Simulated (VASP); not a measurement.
# Mg (I4_1/amd) in VASP: a series of runs

Runs on Mg. Level: PBE. Tasks: single point, relaxation of cell and atoms.

Everything below comes from runs of VASP 6.6.1. Logs are shortened: lines on timing, memory, paths and dates and some standing lists are left out, and cuts for length are marked.

**1. The cell of the first run**

It takes space group I4_1/amd (No. 141, tetragonal). Conventional cell: a = 4.698 Å, b = 4.698 Å, c = 2.543 Å, α = 90.00°, β = 90.00°, γ = 90.00°. Within 3.2 Å of Mg (site symmetry -4m2) lie 10 Mg at 2.43 to 3.03 Å.

**2. Single point, PBE**

Contents of INCAR:

```
PREC = Accurate
ENCUT = 520
EDIFF = 1E-7
ISMEAR = -1
SIGMA = 0.1
LREAL = F
LASPH = T
NELM = 100
ALGO = Normal
ISIF = 2
LWAVE = F
LCHARG = T
GGA = PE
LELF = T
LVHAR = T
NBANDS = 9
```

Contents of KPOINTS:

```
regular mesh
0
Gamma
  17 17 17
```

Contents of POSCAR:

```
Mg
1.0
   -2.3488585068      2.3488585068      1.2715586931
    2.3488585068     -2.3488585068      1.2715586931
    2.3488585068      2.3488585068     -1.2715586931
Mg
2
Direct
   -0.3750000000     -0.1250000000     -0.2500000000
    0.3750000000      0.1250000000      0.2500000000
```

Potentials or basis: VASP PAW PBE potentials, release 64 (Mg).

Launch:

```sh
> cat potpaw_PBE.64/Mg/POTCAR > POTCAR
> mpirun -np 1 vasp_std > vasp.out
```

OUTCAR:

```text
PREC = Accurate
   ENCUT = 520
   EDIFF = 1E-7
   ISMEAR = -1
   LREAL = F
   LASPH = T
   NELM = 100
   ISIF = 2
   GGA = PE

 ion  position               nearest neighbor table
   1  0.625  0.875  0.750-   2 2.43   2 2.43   2 2.43   2 2.43   2 3.03   2 3.03   2 3.03   2 3.03

   2  0.375  0.125  0.250-   1 2.43   1 2.43   1 2.43   1 2.43   1 3.03   1 3.03   1 3.03   1 3.03

  LATTYP: Found a body centered tetragonal cell.
 ALAT       =     4.6977170136
 C/A-ratio  =     0.5413517627

  Lattice vectors:

 A1 = (  -2.3488585068,   2.3488585068,   1.2715586931)
 A2 = (   2.3488585068,  -2.3488585068,   1.2715586931)
 A3 = (   2.3488585068,   2.3488585068,  -1.2715586931)

Analysis of symmetry for initial positions (statically):
=====================================================================
 Subroutine PRICEL returns:
 Original cell was already a primitive cell.

 Routine SETGRP: Setting up the symmetry group for a
 body centered tetragonal supercell.

 Subroutine GETGRP returns: Found 16 space group operations
 (whereof  4 operations were pure point group operations)
 out of a pool of 16 trial point group operations.

The static configuration has the point symmetry C_2h.
 The point group associated with its full space group is D_4h.

Analysis of symmetry for dynamics (positions and initial velocities):
=====================================================================
 Subroutine PRICEL returns:
 Original cell was already a primitive cell.

 Routine SETGRP: Setting up the symmetry group for a
 body centered tetragonal supercell.

 Subroutine GETGRP returns: Found 16 space group operations
 (whereof  4 operations were pure point group operations)
 out of a pool of 16 trial point group operations.

The dynamic configuration has the point symmetry C_2h.
 The point group associated with its full space group is D_4h.

 Subroutine INISYM returns: Found 16 space group operations
 (whereof  4 operations are pure point group operations),
 and found     1 'primitive' translations

----------------------------------------------------------------------------------------

                                     Primitive cell

  volume of cell :      28.0615

  direct lattice vectors                    reciprocal lattice vectors
    -2.348858507  2.348858507  1.271558693     0.000000000  0.212869357  0.393218184
     2.348858507 -2.348858507  1.271558693     0.212869357  0.000000000  0.393218184
     2.348858507  2.348858507 -1.271558693     0.212869357  0.212869357  0.000000000

  length of vectors
     3.556843275  3.556843275  3.556843275     0.447139691  0.447139691  0.301042732

  position of ions in fractional coordinates (direct lattice)
     0.625000000  0.875000000  0.750000000
     0.375000000  0.125000000  0.250000000

  ion indices of the primitive-cell ions
   primitive index   ion index
                 1           1
                 2           2

----------------------------------------------------------------------------------------

 KPOINTS: regular mesh

Automatic generation of k-mesh.
 Grid dimensions read from file:
 generate k-points for:   17   17   17

 Generating k-lattice:

  Cartesian coordinates                     Fractional coordinates (reciprocal lattice)
     0.000000000  0.012521727  0.023130481     0.058823529  0.000000000  0.000000000
     0.012521727  0.000000000  0.023130481     0.000000000  0.058823529  0.000000000
     0.012521727  0.012521727  0.000000000     0.000000000  0.000000000  0.058823529

  Length of vectors
     0.026302335  0.026302335  0.017708396

  Shift w.r.t. Gamma in fractional coordinates (k-lattice)
     0.000000000  0.000000000  0.000000000

 Subroutine IBZKPT returns following result:
 ===========================================

 Found    405 irreducible k-points:

 Following reciprocal coordinates:
            Coordinates               Weight
  0.000000  0.000000  0.000000      1.000000
  0.058824 -0.000000  0.000000      8.000000
  0.117647 -0.000000  0.000000      8.000000
  0.176471  0.000000  0.000000      8.000000
  0.235294 -0.000000  0.000000      8.000000
  0.294118 -0.000000  0.000000      8.000000
[... 16 lines left out ...]
 -0.176471  0.058824  0.000000     16.000000
 -0.117647  0.058824  0.000000     16.000000
 [... further k-points ...]
   k-points           NKPTS =    405   k-points in BZ     NKDIM =    405   number of bands    NBANDS=      9
   number of dos      NEDOS =    301   number of ions     NIONS =      2
   total plane-waves  NPLWV =  21952
   dimension x,y,z NGX =    28 NGY =   28 NGZ =   28
   dimension x,y,z NGXF=    56 NGYF=   56 NGZF=   56
   ions per type =               2
   NGX,Y,Z   is equivalent  to a cutoff of  13.09, 13.09, 13.09 a.u.
   NGXF,Y,Z  is equivalent  to a cutoff of  26.17, 26.17, 26.17 a.u.
 SYSTEM =  unknown system
   PREC   = accura    normal or accurate (medium, high low for compatibility)
   ISTART =      0    job   : 0-new  1-cont  2-samecut
   ICHARG =      2    charge: 1-file 2-atom 10-const
   ISPIN  =      1    spin polarized calculation?
   LNONCOLLINEAR =      F non collinear calculations
   LSORBIT =      F    spin-orbit coupling
   LASPH  =      T    aspherical Exc in radial PAW
   ENCUT  =  520.0 eV  38.22 Ry    6.18 a.u.   6.61  6.61  6.61*2*pi/ulx,y,z
   NELM   =    100;   NELMIN=  2; NELMDL= -5     # of ELM steps
   EDIFF  = 0.1E-06   stopping-criterion for ELM
   LREAL  =      F    real-space projection
   EDIFFG = 0.1E-05   stopping-criterion for IOM
   NSW    =      0    number of steps for IOM
   IBRION =     -1    ionic relax: 0-MD 1-quasi-New 2-CG
   NFREE  =      0    steps in history (QN), initial steepest desc. (CG)
   ISIF   =      2    stress and relaxation
   ISYM   =      2    0-nonsym 1-usesym 2-fastsym
   POTIM  = 0.5000    time-step for ionic-motion
   TEBEG  =    0.0;   TEEND  =   0.0 temperature during run
   PSTRESS=    0.0 pullay stress
   NELECT =       4.0000    total number of electrons
   NUPDOWN=      -1.0000    fix difference up-down
   EMIN   =  10.00;   EMAX   =-10.00  energy-range for DOS
   EFERMI =   0.00;   METHOD = LEGACY
   ISMEAR =    -1;   SIGMA  =   0.10  broadening in eV -4-tet -1-fermi 0-gaus
   EFERMI_NEDOS =   21; number of points for ismear=-14 and -15
   IALGO  =     38    algorithm
   IMIX   =      4    mixing-type and parameters
     AMIX     =   0.40;   BMIX     =  1.00
     AMIX_MAG =   1.60;   BMIX_MAG =  1.00
  volume/ion in A,a.u.               =      14.03        94.68
  Fermi-wavevector in a.u.,A,eV,Ry     =   0.855181  1.616058  9.950414  0.731335
  Thomas-Fermi vector in A             =   1.971891
   LORBIT       =      0    0 simple, 1 ext, 2 COOP (PROOUT), +10 PAW based schemes
   GGA     = PE    functional components
   LHFCALC =     F    Hartree Fock is set to
   AEXX    =    0.0000 exact exchange contribution
   IVDW    =     0    specifies the selected vdW correction
   LEPSILON=     F    determine dielectric tensor
   LRPA    =     F    only Hartree local field effects (RPA)
 non-spin polarized calculation
  energy-cutoff  :      520.00
  volume of cell :       28.06
 maximum number of plane-waves:       777
   NGX = 13   NGY = 13   NGZ = 13

 number of electron       4.0000000 magnetization

 Free energy of the ion-electron system (eV)
  ---------------------------------------------------
  ext. energy  EPLUGINS =         0.00000000
  ---------------------------------------------------
  free energy    TOTEN  =        -0.24136119 eV

  energy without entropy =       -0.21990465  energy(sigma->0) =       -0.23063292

 E-fermi :   5.9258     XC(G=0): -10.1636

 val. band max:        5.9034164218   @ k =  -0.1176  -0.3529   0.0588
 cond. band min:       5.9479893066   @ k =  -0.2353  -0.3529   0.1765
 fundamental gap:      0.0445728849
 Fermi energy:         5.9258180019

 k-point     1 :       0.0000    0.0000    0.0000
  band No.  band energies     occupation
      1      -3.4570      2.00000
      2       8.1534      0.00000
      3       8.8842      0.00000
      4       8.8842      0.00000
      5      11.5604      0.00000
      6      17.6820      0.00000
      7      19.5094      0.00000
      8      22.5995      0.00000
      9      22.5995      0.00000

 k-point     2 :       0.0588   -0.0000    0.0000
  band No.  band energies     occupation
      1      -3.3519      2.00000
      2       7.8172      0.00000
      3       8.7944      0.00000
      4       9.4050      0.00000
      5      11.7689      0.00000
      6      17.5800      0.00000
      7      19.0239      0.00000
      8      20.9170      0.00000
      9      20.9828      0.00000

 k-point     3 :       0.1176   -0.0000    0.0000
  band No.  band energies     occupation
      1      -3.0378      2.00000
      2       7.4299      0.00000
      3       8.6118      0.00000
      4      10.3461      0.00000
      5      12.2722      0.00000
      6      17.1003      0.00000
      7      17.7329      0.00000
      8      18.7232      0.00000
      9      19.3628      0.00000

 k-point     4 :       0.1765    0.0000    0.0000
  band No.  band energies     occupation
      1      -2.5182      2.00000
      2       7.1963      0.00001
      3       8.4596      0.00000
      4      11.5030      0.00000
      5      12.7796      0.00000
      6      15.3520      0.00000
      7      16.7145      0.00000
      8      17.0385      0.00000
      9      18.4087      0.00000

 k-point     5 :       0.2353   -0.0000    0.0000
  band No.  band energies     occupation
      1      -1.7986      2.00000
      2       7.1348      0.00001
      3       8.3864      0.00000
      4      12.4067      0.00000
      5      12.8562      0.00000
      6      14.0140      0.00000
      7      14.9029      0.00000
      8      16.6498      0.00000
      9      17.6239      0.00000

 k-point     6 :       0.2941   -0.0000    0.0000
  band No.  band energies     occupation
      1      -0.8872      2.00000
      2       7.2486      0.00000
      3       8.3199      0.00000
      4      10.7686      0.00000
      5      13.2863      0.00000
      6      13.6550      0.00000
      7      14.4045      0.00000
      8      16.5020      0.00000
      9      16.9359      0.00000
[... 169 lines left out ...]
 k-point    21 :      -0.2941    0.0588   -0.0000
  band No.  band energies     occupation
      1      -1.5674      2.00000
      2       6.3356      0.03269
      3       8.2285      0.00000
      4      12.1055      0.00000
      5      13.4917      0.00000
      6      14.2721      0.00000
      7      15.1873      0.00000
      8      16.1720      0.00000
      9      18.1910      0.00000

 k-point    22 :      -0.2353    0.0588   -0.0000
  band No.  band energies     occupation
      1      -2.3307      2.00000
      2       6.3605      0.02556
      3       8.2888      0.00000
      4      12.0965      0.00000
      5      13.4323      0.00000
      6      14.8805      0.00000
      7      16.4119      0.00000
      8      16.8638      0.00000
      9      18.9135      0.00000

 k-point    23 :      -0.1765    0.0588    0.0000
  band No.  band energies     occupation
      1      -2.8959      2.00000
      2       6.5568      0.00363
      3       8.4595      0.00000
      4      10.9666      0.00000
      5      13.0304      0.00000
      6      16.2727      0.00000
      7      17.3261      0.00000
      8      18.7323      0.00000
      9      19.7705      0.00000

 k-point    24 :      -0.1176    0.0588    0.0000
  band No.  band energies     occupation
      1      -3.2567      2.00000
      2       6.9179      0.00010
      3       8.7237      0.00000
      4      10.0006      0.00000
      5      12.4059      0.00000
      6      17.0033      0.00000
      7      18.5275      0.00000
      8      20.8474      0.00000
      9      21.2241      0.00000

 [... further k-points ...]
[... 5 lines left out ...]
  --------------------------------------------------------------------------------------
  -------------------------------------------------------------------------------------
  Total        8.8268061      8.8268061      8.8497970      0.0000000     -0.0000000     -0.0000000
  in kB      503.9692696    503.9692696    505.2819402      0.0000000     -0.0000000     -0.0000000
  external PRESSURE =     504.4068264 kB  Pullay stress =       0.0000000 kB

 VOLUME and BASIS-vectors are now :
 -----------------------------------------------------------------------------
  energy-cutoff  :      520.00
  volume of cell :       28.06
      direct lattice vectors                 reciprocal lattice vectors
    -2.348858507  2.348858507  1.271558693     0.000000000  0.212869357  0.393218184
     2.348858507 -2.348858507  1.271558693     0.212869357  0.000000000  0.393218184
     2.348858507  2.348858507 -1.271558693     0.212869357  0.212869357  0.000000000

 POSITION                                       TOTAL-FORCE (eV/Angst)
 -----------------------------------------------------------------------------------
      2.34886      1.17443      0.95367         0.000000     -0.000000     -0.000000
      0.00000      1.17443      0.31789        -0.000000      0.000000      0.000000
 -----------------------------------------------------------------------------------
    total drift:                               -0.000000     -0.000000      0.000000

  FREE ENERGIE OF THE ION-ELECTRON SYSTEM (eV)
  ---------------------------------------------------
  free  energy   TOTEN  =        -0.2413611870 eV

  energy  without entropy=       -0.2199046471  energy(sigma->0) =       -0.23063292
```

Wall time 43 s (1 thread of AMD EPYC 9R45 (Zen 5), shared host); peak memory 0.2 GiB.

What came out:

```yaml
Free_energy: -0.2414 eV
Pressure: 50.4 GPa
Band_gap_on_the_k_mesh: zero (bands 2 and 3 overlap by 7.01 eV)
```

Stress tensor (GPa, compression positive):
```
50.40  0.00  0.00
 0.00 50.40  0.00
 0.00  0.00 50.53
```

Caveat: the cell stands under pressure.

**3. Single point, PBE**

Contents of INCAR:

```
PREC = Accurate
ENCUT = 520
EDIFF = 1E-6
ISMEAR = -1
SIGMA = 0.1
LREAL = False
LASPH = True
NELM = 80
ALGO = Normal
ISIF = 2
LWAVE = False
LCHARG = False
GGA = PE
NBANDS = 9
```

Contents of KPOINTS:

```
Automatic mesh
0
Gamma
  17 17 17
```

Contents of POSCAR:

```
Mg
1.0
   -2.3486425083      2.3486425083      1.2714334376
    2.3486425083     -2.3486425083      1.2714334376
    2.3486425083      2.3486425083     -1.2714334376
Mg
2
Direct
   -0.3750000000     -0.1250000000     -0.2500000000
    0.3750000000      0.1250000000      0.2500000000
```

Potentials or basis: VASP PAW PBE potentials, release 64 (Mg).

Launch:

```sh
> cat potpaw_PBE.64/Mg/POTCAR > POTCAR
> mpirun -np 1 vasp_std > vasp.out
```

Wall time 38 s (1 thread of AMD EPYC 9R45 (Zen 5), shared host); peak memory 0.2 GiB.

The run converged. Its results:

```yaml
Free_energy: -0.2389 eV
Pressure: 50.5 GPa
Band_gap_on_the_k_mesh: zero (bands 2 and 3 overlap by 7.01 eV)
```

Stress tensor (GPa, compression positive):
```
50.44  0.00  0.00
 0.00 50.44  0.00
 0.00  0.00 50.58
```

Levels at points of the mesh, in eV from the Fermi level:
| k point | band 1 | band 2 | band 3 | band 4 | band 5 | band 6 |
| --- | --- | --- | --- | --- | --- | --- |
| (0.00, 0.00, 0.00) | -9.38 | 2.23 | 2.96 | 2.96 | 5.64 | 11.76 |

Caveat: the cell stands under pressure.

**4. Relaxation of cell and atoms, PBE, target pressure 50 GPa, at which the enthalpy is minimised**

This run uses another cell than the first one, of 13.86 Å³/atom.

Contents of INCAR:

```
PREC = Accurate ; ENCUT = 600
EDIFF = 1E-7 ; ISMEAR = -1
SIGMA = 0.1 ; LREAL = False
LASPH = True ; NELM = 60
ALGO = Normal ; ISIF = 3
LWAVE = False ; LCHARG = False
GGA = PE ; IBRION = 2
NSW = 60 ; EDIFFG = -0.005
PSTRESS = 500.0
```

Contents of KPOINTS:

```
regular mesh
0
Gamma
  17 17 17
```

Contents of POSCAR:

```
Mg
1.0
   -2.3271465855      2.3271465855      1.2799306220
    2.3271465855     -2.3271465855      1.2799306220
    2.3271465855      2.3271465855     -1.2799306220
Mg
2
Direct
   -0.3750000000     -0.1250000000     -0.2500000000
    0.3750000000      0.1250000000      0.2500000000
```

Launch:

```sh
> cat potpaw_PBE.64/Mg/POTCAR > POTCAR
> mpirun -np 1 vasp_std > vasp.out
```

It took 86 s on 1 thread of AMD EPYC 9R45 (Zen 5), shared host; peak memory 0.21 GiB.

Results (log left out):

| Quantity | Value |
| --- | --- |
| Free energy | -0.2635 eV |
| Relaxed volume | 14.07 Å³/atom |
| Relaxed cell | a = 3.560 Å, b = 3.560 Å, c = 3.560 Å, α = 97.35°, β = 97.35°, γ = 138.10° |
| Space group after relaxing (to 0.1 Å) | I4_1/amd (No. 141) |
| Energy change on relaxing (the run minimises the enthalpy) | -66.3 meV/atom |
| Ionic steps | 5 |
| Pressure after relaxing | 50.0 GPa |
| Band gap on the k mesh | zero (bands 2 and 3 overlap by 7.01 eV) |

Step by step:
```tsv
step	energy change (eV)	largest force (eV/Å)	pressure (GPa)	volume (Å³)
1	0.0000	0.0000	52.44	27.73
2	-0.2691	0.0000	47.26	28.58
3	-0.1586	0.0000	49.39	28.22
4	-0.1233	0.0000	50.22	28.10
5	-0.1327	0.0000	50.00	28.13
```

Final structure:
```yaml
crystal:
  lattice:
    - [-2.35056, 2.35056, 1.27284]
    - [2.35056, -2.35056, 1.27284]
    - [2.35056, 2.35056, -1.27284]
  atoms:
    - { symbol: Mg, position: [0.62500, 0.87500, 0.75000] }
    - { symbol: Mg, position: [0.37500, 0.12500, 0.25000] }
```

Levels at points of the mesh, in eV from the Fermi level:
```
           k point  band 1  band 2  band 3  band 4  band 5
(0.00, 0.00, 0.00)   -9.37    2.23    2.95    2.95    5.62
```

Caveat: the cell is relaxed towards a set pressure, so the run minimises the enthalpy, not the energy.

The gap in the log of VASP goes by the Fermi energy; the results here count the filled bands.